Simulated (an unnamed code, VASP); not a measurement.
# One calculation of C, two programs

Contents of INCAR:

```
PREC = Accurate
ENCUT = 520
EDIFF = 1E-6
ISMEAR = -1
SIGMA = 0.03
LREAL = F
LASPH = T
NELM = 80
ALGO = Normal
ISIF = 2
LWAVE = F
LCHARG = F
NBANDS = 11
```

The input KPOINTS:

```
Automatic mesh
0
Gamma
  17 17 17
```

The input POSCAR:

```
C
1.0
    1.2280263465      0.7090013417      3.3470108394
   -1.2280263465      0.7090013417      3.3470108394
    0.0000000000     -1.4180026834      3.3470108394
C
2
Direct
    0.1640000000      0.1640000000      0.1640000000
    0.8360000000      0.8360000000      0.8360000000
```

Input for the unnamed code:

```yaml
crystal:
  lattice:
    - [1.2280263465, 0.7090013417, 3.3470108394]
    - [-1.2280263465, 0.7090013417, 3.3470108394]
    - [0.0, -1.4180026834, 3.3470108394]
  atoms:
    - { symbol: C, position: [0.164, 0.164, 0.164] }
    - { symbol: C, position: [0.836, 0.836, 0.836] }
kpoints:
  mp_grid: { grid: [17, 17, 17] }
  band_path:
    path:
      - [0.0, 0.0, 0.0]
      - [0.5, 0.5, 0.5]
      - [0.8034183602, 0.1965816398, 0.5]
      - [0.5, -0.1965816398, 0.1965816398]
      - [0.5, 0.0, 0.0]
      - [0.0, 0.0, 0.0]
      - [0.3482908199, -0.3482908199, 0.0]
      - [0.6517091801, 0.0, 0.3482908199]
      - [0.5, 0.0, 0.5]
    npoints: 5
scf:
  occupations: { method: fermi_dirac, width: 0.03 }
hamiltonian:
  xc: lda
  pseudopotentials: { kind: all_electron, lapw: { basis_error: 0.0005 } }
output:
  forces: true
  stress: true
  eigenvalues: true
```

Alike in both runs: task single point; functional LDA; k mesh 17 × 17 × 17; occupations fermi-dirac, width 0.03 eV; no spin polarisation.

```csv
,VASP,unnamed code
version,VASP 6.6.1,unnamed code
potentials or method,"VASP PAW LDA potentials, release 64 (C), cutoff 520 eV","all-electron LAPW, scalar-relativistic"
```

```tsv
	VASP	unnamed code	unnamed code less VASP
pressure (GPa)	-3.3	-4.1	-0.77
traceless stress, the component that is largest in VASP (GPa)	2.46	3.35	+0.887
rms of the force components (eV/Å)	0.522	0.525	+0.0028
```

LDA's correlation is that of Perdew and Zunger in VASP and of Perdew and Wang (1992) in the unnamed code. Atom by atom the forces differ by 0.003 eV/Å (rms over components). The unnamed code ran all-electron here, and VASP with PAW potentials.

Run times:

- unnamed code: 27 s of wall time on 1 thread (processor not recorded), started by `dft run input.yaml --threads 1 --pin off --max-ram 2048MiB --backend cpu --events-out ev --progress --plain --runs-dir out`.

Each time is that of a single run on a shared host, so it is rough. A run may also have computed things that aren't shown. The unnamed code was a development build.
